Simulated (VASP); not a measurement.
# Ir (I4/mmm) in VASP: notebook

Runs on Ir. Level: PBEsol. Tasks: single point.

Program: VASP 6.6.1. These are calculated values, not measurements. Logs are shortened: lines on timing, memory, paths and dates and some standing lists are left out, and cuts for length are marked.

**1. The cell of the first run**

It takes space group I4/mmm (No. 139, tetragonal). Conventional cell: a = 2.942 Å, b = 2.942 Å, c = 3.246 Å, α = 90.00°, β = 90.00°, γ = 90.00°. Ir (site symmetry 4/mmm) has 14 Ir at 2.64 to 3.25 Å within 3.5 Å.

**2. Single point, PBEsol**

INCAR reads:

```
SYSTEM = Ir
ALGO = Normal ; EDIFF = 1E-6
ENCUT = 560 ; GGA = PS
GGA_COMPAT = .False. ; ISIF = 2
ISMEAR = 0 ; LASPH = .True.
LCHARG = .False. ; LREAL = .False.
LWAVE = .False. ; NBANDS = 14
NELM = 120 ; PREC = Accurate
SIGMA = 0.15
```

KPOINTS reads:

```
k-points
0
Gamma
  30 30 30
  0 0 0
```

POSCAR reads:

```
Ir
1.0
    0.0000000000      2.0804791636      1.6227737476
    2.0804791636      0.0000000000      1.6227737476
    2.0804791636      2.0804791636      0.0000000000
Ir
1
Direct
    0.0000000000      0.0000000000      0.0000000000
```

Potentials or basis: VASP PAW PBE potentials, release 64 (Ir_sv_GW).

The run is started by

```sh
> cat potpaw_PBE.64/Ir_sv_GW/POTCAR > POTCAR
> mpirun -np 1 vasp_std > vasp.out
```

OUTCAR:

```text
SYSTEM = Ir
   EDIFF = 1E-6
   ENCUT = 560
   GGA = PS
   ISIF = 2
   ISMEAR = 0
   LASPH = .True.
   LREAL = .False.
   NELM = 120
   PREC = Accurate

 ion  position               nearest neighbor table
   1  0.000  0.000  0.000-

  LATTYP: Found a body centered tetragonal cell.
 ALAT       =     2.9422418494
 C/A-ratio  =     1.1030865786

  Lattice vectors:

 A1 = (   0.0000000000,  -2.0804791636,  -1.6227737476)
 A2 = (   0.0000000000,   2.0804791636,  -1.6227737476)
 A3 = (   2.0804791636,   0.0000000000,   1.6227737476)

Analysis of symmetry for initial positions (statically):
=====================================================================
 Subroutine PRICEL returns:
 Original cell was already a primitive cell.

 Routine SETGRP: Setting up the symmetry group for a
 body centered tetragonal supercell.

 Subroutine GETGRP returns: Found 16 space group operations
 (whereof 16 operations were pure point group operations)
 out of a pool of 16 trial point group operations.

The static configuration has the point symmetry D_4h.

Analysis of symmetry for dynamics (positions and initial velocities):
=====================================================================
 Subroutine PRICEL returns:
 Original cell was already a primitive cell.

 Routine SETGRP: Setting up the symmetry group for a
 body centered tetragonal supercell.

 Subroutine GETGRP returns: Found 16 space group operations
 (whereof 16 operations were pure point group operations)
 out of a pool of 16 trial point group operations.

The dynamic configuration has the point symmetry D_4h.

 Subroutine INISYM returns: Found 16 space group operations
 (whereof 16 operations are pure point group operations),
 and found     1 'primitive' translations

----------------------------------------------------------------------------------------

                                     Primitive cell

  volume of cell :      14.0480

  direct lattice vectors                    reciprocal lattice vectors
     0.000000000  2.080479164  1.622773748    -0.240329251  0.240329251  0.308114425
     2.080479164  0.000000000  1.622773748     0.240329251 -0.240329251  0.308114425
     2.080479164  2.080479164  0.000000000     0.240329251  0.240329251 -0.308114425

  length of vectors
     2.638520075  2.638520075  2.942241849     0.458749166  0.458749166  0.458749166

  position of ions in fractional coordinates (direct lattice)
     0.000000000  0.000000000  0.000000000

  ion indices of the primitive-cell ions
   primitive index   ion index
                 1           1

----------------------------------------------------------------------------------------

 KPOINTS: k-points

Automatic generation of k-mesh.
 Grid dimensions read from file:
 generate k-points for:   30   30   30

 Generating k-lattice:

  Cartesian coordinates                     Fractional coordinates (reciprocal lattice)
    -0.008010975  0.008010975  0.010270481     0.033333333  0.000000000  0.000000000
     0.008010975 -0.008010975  0.010270481     0.000000000  0.033333333  0.000000000
     0.008010975  0.008010975 -0.010270481    -0.000000000 -0.000000000  0.033333333

  Length of vectors
     0.015291639  0.015291639  0.015291639

  Shift w.r.t. Gamma in fractional coordinates (k-lattice)
     0.000000000  0.000000000  0.000000000

 Subroutine IBZKPT returns following result:
 ===========================================

 Found   1992 irreducible k-points:

 Following reciprocal coordinates:
            Coordinates               Weight
  0.000000  0.000000  0.000000      1.000000
  0.033333  0.000000  0.000000      8.000000
  0.066667 -0.000000  0.000000      8.000000
  0.100000  0.000000  0.000000      8.000000
  0.133333  0.000000  0.000000      8.000000
  0.166667  0.000000  0.000000      8.000000
[... 16 lines left out ...]
  0.233333  0.033333  0.000000      8.000000
  0.266667  0.033333  0.000000      8.000000
 [... further k-points ...]
   k-points           NKPTS =   1992   k-points in BZ     NKDIM =   1992   number of bands    NBANDS=     14
   number of dos      NEDOS =    301   number of ions     NIONS =      1
   total plane-waves  NPLWV =   9600
   dimension x,y,z NGX =    20 NGY =   20 NGZ =   24
   dimension x,y,z NGXF=    40 NGYF=   40 NGZF=   48
   ions per type =               1
   NGX,Y,Z   is equivalent  to a cutoff of  12.60, 12.60, 13.56 a.u.
   NGXF,Y,Z  is equivalent  to a cutoff of  25.20, 25.20, 27.12 a.u.
 SYSTEM =  Ir
   PREC   = accura    normal or accurate (medium, high low for compatibility)
   ISTART =      0    job   : 0-new  1-cont  2-samecut
   ICHARG =      2    charge: 1-file 2-atom 10-const
   ISPIN  =      1    spin polarized calculation?
   LNONCOLLINEAR =      F non collinear calculations
   LSORBIT =      F    spin-orbit coupling
   LASPH  =      T    aspherical Exc in radial PAW
   ENCUT  =  560.0 eV  41.16 Ry    6.42 a.u.   5.09  5.09  5.68*2*pi/ulx,y,z
   NELM   =    120;   NELMIN=  2; NELMDL= -5     # of ELM steps
   EDIFF  = 0.1E-05   stopping-criterion for ELM
   LREAL  =      F    real-space projection
   EDIFFG = 0.1E-04   stopping-criterion for IOM
   NSW    =      0    number of steps for IOM
   IBRION =     -1    ionic relax: 0-MD 1-quasi-New 2-CG
   NFREE  =      0    steps in history (QN), initial steepest desc. (CG)
   ISIF   =      2    stress and relaxation
   ISYM   =      2    0-nonsym 1-usesym 2-fastsym
   POTIM  = 0.5000    time-step for ionic-motion
   TEBEG  =    0.0;   TEEND  =   0.0 temperature during run
   PSTRESS=    0.0 pullay stress
   NELECT =      17.0000    total number of electrons
   NUPDOWN=      -1.0000    fix difference up-down
   EMIN   =  10.00;   EMAX   =-10.00  energy-range for DOS
   EFERMI =   0.00;   METHOD = LEGACY
   ISMEAR =     0;   SIGMA  =   0.15  broadening in eV -4-tet -1-fermi 0-gaus
   EFERMI_NEDOS =   21; number of points for ismear=-14 and -15
   IALGO  =     38    algorithm
   IMIX   =      4    mixing-type and parameters
     AMIX     =   0.40;   BMIX     =  1.00
     AMIX_MAG =   1.60;   BMIX_MAG =  1.00
  volume/ion in A,a.u.               =      14.05        94.80
  Fermi-wavevector in a.u.,A,eV,Ry     =   1.744561  3.296743 41.409252  3.043494
  Thomas-Fermi vector in A             =   2.816417
   LORBIT       =      0    0 simple, 1 ext, 2 COOP (PROOUT), +10 PAW based schemes
   GGA     = PS    functional components
   LHFCALC =     F    Hartree Fock is set to
   AEXX    =    0.0000 exact exchange contribution
   IVDW    =     0    specifies the selected vdW correction
   LEPSILON=     F    determine dielectric tensor
   LRPA    =     F    only Hartree local field effects (RPA)
 non-spin polarized calculation
 Gauss-broadening in eV      SIGMA  =   0.15
  energy-cutoff  :      560.00
  volume of cell :       14.05
 maximum number of plane-waves:       440
   NGX = 11   NGY = 11   NGZ = 11

 number of electron      17.0000000 magnetization

 Free energy of the ion-electron system (eV)
  ---------------------------------------------------
  ext. energy  EPLUGINS =         0.00000000
  ---------------------------------------------------
  free energy    TOTEN  =        -9.88212946 eV

  energy without entropy =       -9.86460751  energy(sigma->0) =       -9.87336848

 E-fermi :  12.6795     XC(G=0): -14.7384

 val. band max:       12.6790651942   @ k =  -0.1333   0.1667   0.1000
 cond. band min:      12.6797984503   @ k =  -0.4667   0.1333   0.3667
 fundamental gap:      0.0007332560
 Fermi energy:        12.6795339801

 k-point     1 :       0.0000    0.0000    0.0000
  band No.  band energies     occupation
      1     -80.0343      2.00000
      2     -36.4773      2.00000
      3     -36.4773      2.00000
      4     -36.3022      2.00000
      5       1.6342      2.00000
      6       8.5876      2.00000
      7       8.5876      2.00000
      8       9.5502      2.00000
      9      11.1457      2.00000
     10      12.6221      1.41201
     11      27.5907      0.00000
     12      29.5533      0.00000
     13      29.5533      0.00000
     14      39.0683      0.00000

 k-point     2 :       0.0333    0.0000    0.0000
  band No.  band energies     occupation
      1     -80.0336      2.00000
      2     -36.4827      2.00000
      3     -36.4801      2.00000
      4     -36.3067      2.00000
      5       1.6862      2.00000
      6       8.5881      2.00000
      7       8.6037      2.00000
      8       9.5555      2.00000
      9      11.1264      2.00000
     10      12.6040      1.52391
     11      27.6705      0.00000
     12      29.5853      0.00000
     13      29.6345      0.00000
     14      38.1310      0.00000

 k-point     3 :       0.0667   -0.0000    0.0000
  band No.  band energies     occupation
      1     -80.0315      2.00000
      2     -36.4996      2.00000
      3     -36.4886      2.00000
      4     -36.3180      2.00000
      5       1.8402      2.00000
      6       8.5876      2.00000
      7       8.6376      2.00000
      8       9.5866      2.00000
      9      11.0735      2.00000
     10      12.5543      1.76221
     11      27.8963      0.00000
     12      29.6628      0.00000
     13      29.8760      0.00000
     14      37.0652      0.00000
[... 324 lines left out ...]
 k-point    23 :       0.2333    0.0333    0.0000
  band No.  band energies     occupation
      1     -80.0020      2.00000
      2     -36.7824      2.00000
      3     -36.5943      2.00000
      4     -36.3738      2.00000
      5       3.7304      2.00000
      6       8.2500      2.00000
      7       8.5440      2.00000
      8      10.7661      2.00000
      9      11.1627      2.00000
     10      12.2714      1.99988
     11      27.8045      0.00000
     12      29.2035      0.00000
     13      32.9422      0.00000
     14      35.5653      0.00000

 k-point    24 :       0.2667    0.0333    0.0000
  band No.  band energies     occupation
      1     -79.9945      2.00000
      2     -36.8666      2.00000
      3     -36.6203      2.00000
      4     -36.3760      2.00000
      5       4.1431      2.00000
      6       8.0858      2.00000
      7       8.6224      2.00000
      8      10.8882      2.00000
      9      11.7101      2.00000
     10      12.2402      1.99997
     11      26.9129      0.00000
     12      28.7572      0.00000
     13      33.8102      0.00000
     14      36.2059      0.00000

 [... further k-points ...]

------------------------ aborting loop because EDIFF is reached ----------------------------------------

  FORCE on cell =-STRESS in cart. coord.  units (eV):
  Direction    XX          YY          ZZ          XY          YZ          ZX
  --------------------------------------------------------------------------------------
  -------------------------------------------------------------------------------------
  Total       -0.7484356     -0.7484356      3.6213410      0.0000000      0.0000000      0.0000000
  in kB      -85.3592003    -85.3592003    413.0144974      0.0000000      0.0000000      0.0000000
  external PRESSURE =      80.7653656 kB  Pullay stress =       0.0000000 kB

 VOLUME and BASIS-vectors are now :
 -----------------------------------------------------------------------------
  energy-cutoff  :      560.00
  volume of cell :       14.05
      direct lattice vectors                 reciprocal lattice vectors
     0.000000000  2.080479164  1.622773748    -0.240329251  0.240329251  0.308114425
     2.080479164  0.000000000  1.622773748     0.240329251 -0.240329251  0.308114425
     2.080479164  2.080479164  0.000000000     0.240329251  0.240329251 -0.308114425

 POSITION                                       TOTAL-FORCE (eV/Angst)
 -----------------------------------------------------------------------------------
      0.00000      0.00000      0.00000         0.000000     -0.000000      0.000000
 -----------------------------------------------------------------------------------
    total drift:                                0.000000      0.000000      0.000000

  FREE ENERGIE OF THE ION-ELECTRON SYSTEM (eV)
  ---------------------------------------------------
  free  energy   TOTEN  =        -9.8821294646 eV

  energy  without entropy=       -9.8646075052  energy(sigma->0) =       -9.87336848
```

It took 5.7 min on 1 thread of Intel Xeon Platinum 8259CL at 2.50GHz (Skylake/Cascade Lake), shared host; peak memory 0.54 GiB.

What came out:

```yaml
Free_energy: -9.8821 eV
Pressure: 8.1 GPa
Band_gap_on_the_k_mesh: zero (an odd number of electrons rules out a gap without spin polarisation)
```

Levels at points of the mesh, in eV from the Fermi level:
| k point | band 6 | band 7 | band 8 | band 9 | band 10 | band 11 |
| --- | --- | --- | --- | --- | --- | --- |
| (0.00, 0.00, 0.00) | -4.09 | -4.09 | -3.13 | -1.53 | -0.06 | 14.91 |
| (0.50, 0.00, 0.00) | -5.35 | -1.64 | -0.42 | 0.08 | 2.12 | 8.00 |
| (0.50, 0.50, 0.00) | -7.49 | 1.28 | 1.72 | 1.72 | 5.94 | 8.89 |
| (0.50, 0.00, 0.50) | -6.45 | 0.11 | 0.26 | 0.27 | 2.46 | 8.92 |

Caveat: the stress differs along the axes, from -9 to 41 GPa; the PAW data sets were made with another functional, which shifts forces and pressure a little; spin-orbit coupling is left out, which moves the levels of the heavy elements.

**3. Single point, PBEsol**

INCAR reads:

```
PREC = Accurate ; ENCUT = 560
EDIFF = 1E-6 ; ISMEAR = 0
SIGMA = 0.15 ; LREAL = False
LASPH = True ; NELM = 120
ALGO = Normal ; ISIF = 2
LWAVE = False ; LCHARG = False
GGA = PS ; NBANDS = 14
GGA_COMPAT = False
```

KPOINTS reads:

```
regular mesh
0
Gamma
  30 30 30
```

POSCAR reads:

```
Ir
1.0
    0.0000000000      1.8021924093      2.1626308912
    1.8021924093      0.0000000000      2.1626308912
    1.8021924093      1.8021924093      0.0000000000
Ir
1
Direct
    0.0000000000      0.0000000000      0.0000000000
```

Potentials or basis: VASP PAW PBE potentials, release 64 (Ir_sv_GW).

The run is started by

```sh
> cat potpaw_PBE.64/Ir_sv_GW/POTCAR > POTCAR
> mpirun -np 1 vasp_std > vasp.out
```

OUTCAR:

```text
PREC = Accurate
   ENCUT = 560
   EDIFF = 1E-6
   ISMEAR = 0
   LREAL = False
   LASPH = True
   NELM = 120
   ISIF = 2
   GGA = PS

 ion  position               nearest neighbor table
   1  0.000  0.000  0.000-

  LATTYP: Found a body centered tetragonal cell.
 ALAT       =     2.5486849472
 C/A-ratio  =     1.6970562749

  Lattice vectors:

 A1 = (  -1.8021924093,   0.0000000000,   2.1626308912)
 A2 = (   1.8021924093,   0.0000000000,   2.1626308912)
 A3 = (   0.0000000000,   1.8021924093,  -2.1626308912)

Analysis of symmetry for initial positions (statically):
=====================================================================
 Subroutine PRICEL returns:
 Original cell was already a primitive cell.

 Routine SETGRP: Setting up the symmetry group for a
 body centered tetragonal supercell.

 Subroutine GETGRP returns: Found 16 space group operations
 (whereof 16 operations were pure point group operations)
 out of a pool of 16 trial point group operations.

The static configuration has the point symmetry D_4h.

[... 167 lines left out ...]
  band No.  band energies     occupation
      1     -80.1175      2.00000
      2     -36.5851      2.00000
      3     -36.4295      2.00000
      4     -36.4295      2.00000
      5       1.6428      2.00000
      6       7.3499      2.00000
      7       9.7803      2.00000
      8      10.0574      2.00000
      9      10.0574      2.00000
     10      13.2285      0.00020
     11      26.9972      0.00000
     12      28.7599      0.00000
     13      33.8858      0.00000
     14      33.8858      0.00000
[... 377 lines left out ...]
      1     -80.0802      2.00000
      2     -36.9096      2.00000
      3     -36.6491      2.00000
      4     -36.4416      2.00000
      5       3.9387      2.00000
      6       7.9979      2.00000
      7       8.5391      2.00000
      8      10.7509      2.00000
      9      11.2948      2.00000
     10      12.5861      1.98089
     11      26.8045      0.00000
     12      28.7662      0.00000
     13      34.0863      0.00000
     14      35.1865      0.00000

 [... further k-points ...]

------------------------ aborting loop because EDIFF is reached ----------------------------------------

  FORCE on cell =-STRESS in cart. coord.  units (eV):
  Direction    XX          YY          ZZ          XY          YZ          ZX
  --------------------------------------------------------------------------------------
  -------------------------------------------------------------------------------------
  Total        2.5136946      2.5136946     -3.1206410      0.0000000      0.0000000      0.0000000
  in kB      286.6872520    286.6872520   -355.9095860      0.0000000      0.0000000      0.0000000
  external PRESSURE =      72.4883060 kB  Pullay stress =       0.0000000 kB

 VOLUME and BASIS-vectors are now :
 -----------------------------------------------------------------------------
  energy-cutoff  :      560.00
  volume of cell :       14.05
      direct lattice vectors                 reciprocal lattice vectors
     0.000000000  1.802192409  2.162630891    -0.277439855  0.277439855  0.231199879
     1.802192409  0.000000000  2.162630891     0.277439855 -0.277439855  0.231199879
     1.802192409  1.802192409  0.000000000     0.277439855  0.277439855 -0.231199879

 POSITION                                       TOTAL-FORCE (eV/Angst)
 -----------------------------------------------------------------------------------
      0.00000      0.00000      0.00000        -0.000000      0.000000      0.000000
 -----------------------------------------------------------------------------------
    total drift:                                0.000000      0.000000      0.000000

  FREE ENERGIE OF THE ION-ELECTRON SYSTEM (eV)
  ---------------------------------------------------
  free  energy   TOTEN  =       -10.0346330632 eV

  energy  without entropy=      -10.0221370595  energy(sigma->0) =      -10.02838506
```

OSZICAR:

```text
N       E                     dE             d eps       ncg     rms          rms(c)
DAV:   1     0.117842001359E+03    0.11784E+03   -0.11887E+04 57158   0.133E+03
DAV:   2    -0.940750779754E+01   -0.12725E+03   -0.12199E+03 69642   0.406E+02
DAV:   3    -0.111930227738E+02   -0.17855E+01   -0.17785E+01 62400   0.456E+01
DAV:   4    -0.111957864448E+02   -0.27637E-02   -0.27636E-02 67518   0.219E+00
DAV:   5    -0.111957922587E+02   -0.58139E-05   -0.58141E-05 62556   0.945E-02    0.762E+01
DAV:   6    -0.101395288008E+02    0.10563E+01   -0.13980E+00 57366   0.126E+01    0.414E+01
DAV:   7    -0.100540096309E+02    0.85519E-01   -0.43523E-01 64050   0.654E+00    0.730E+00
DAV:   8    -0.100347984986E+02    0.19211E-01   -0.69875E-02 56280   0.328E+00    0.745E-01
DAV:   9    -0.100347699584E+02    0.28540E-04   -0.84792E-04 63372   0.349E-01    0.326E-01
DAV:  10    -0.100346349406E+02    0.13502E-03   -0.23692E-04 61086   0.224E-01    0.262E-01
DAV:  11    -0.100346330835E+02    0.18571E-05   -0.64748E-06 63000   0.329E-02    0.557E-02
DAV:  12    -0.100346330632E+02    0.20380E-07   -0.23832E-07 30282   0.547E-03
   1 F= -.10034633E+02 E0= -.10028385E+02  d E =-.124960E-01
```

Wall time 3.1 min (1 thread of Intel Xeon Platinum 8488C (Sapphire Rapids), shared host); peak memory 0.54 GiB.

Results:

| Quantity | Value |
| --- | --- |
| Free energy | -10.0346 eV |
| Pressure | 7.2 GPa |
| Band gap on the k mesh | zero (an odd number of electrons rules out a gap without spin polarisation) |

Levels at points of the mesh, in eV from the Fermi level:
| k point | band 5 | band 6 | band 7 | band 8 | band 9 | band 10 | band 11 | band 12 |
| --- | --- | --- | --- | --- | --- | --- | --- | --- |
| (0.00, 0.00, 0.00) | -11.19 | -5.48 | -3.05 | -2.78 | -2.78 | 0.39 | 14.16 | 15.93 |
| (0.50, 0.00, 0.00) | -8.10 | -5.12 | -2.74 | -0.67 | 0.50 | 1.30 | 7.78 | 12.62 |
| (0.50, 0.50, 0.00) | -8.19 | -7.42 | -0.55 | 1.35 | 1.36 | 1.36 | 7.48 | 13.82 |
| (0.50, 0.00, 0.50) | -7.97 | -7.16 | 0.08 | 0.40 | 2.99 | 3.10 | 9.83 | 11.74 |

Caveat: the stress differs along the axes, from -36 to 29 GPa; the PAW data sets were made with another functional, which shifts forces and pressure a little; spin-orbit coupling is left out, which moves the levels of the heavy elements.
